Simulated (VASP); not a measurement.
Al16Ru15 (a cell with a defect), 31 atoms in the cell. The cell holds a defect, 31 atoms: a = 8.495 Å, b = 8.495 Å, c = 8.495 Å, α = 60.00°, β = 60.00°, γ = 60.00°. 

* Program: VASP 6.6.1
* Task: single point
* Functional: PBE
* Potentials or basis: VASP PAW PBE potentials, release 64 (Al, Ru_pv)
* Cutoff: 520 eV
* k mesh: 4 × 4 × 4
* Occupations: methfessel-paxton, width 0.1 eV
* Spin: no spin polarisation
* Dipole correction: no
* Further INCAR settings: LREAL = Auto; ALGO = Normal; EDIFF = 1e-07; NBANDS = 150

Potentials or basis: VASP PAW PBE potentials, release 64 (Al, Ru_pv).

Run with:

```sh
$ cat potpaw_PBE.64/Al/POTCAR potpaw_PBE.64/Ru_pv/POTCAR > POTCAR
$ mpirun -np 1 vasp_std > vasp.out
```

Hardware: 1 × NVIDIA H100 80GB with 1 thread of AMD EPYC 7R13 Processor (Zen 3), on a shared host.

Q: Estimate the wall time of this run.

A: It took 23 min on 1 × NVIDIA H100 80GB with 1 thread of AMD EPYC 7R13 Processor (Zen 3) (shared host), peak memory 2.5 GiB. Counts: scf iterations 23, k points 36.
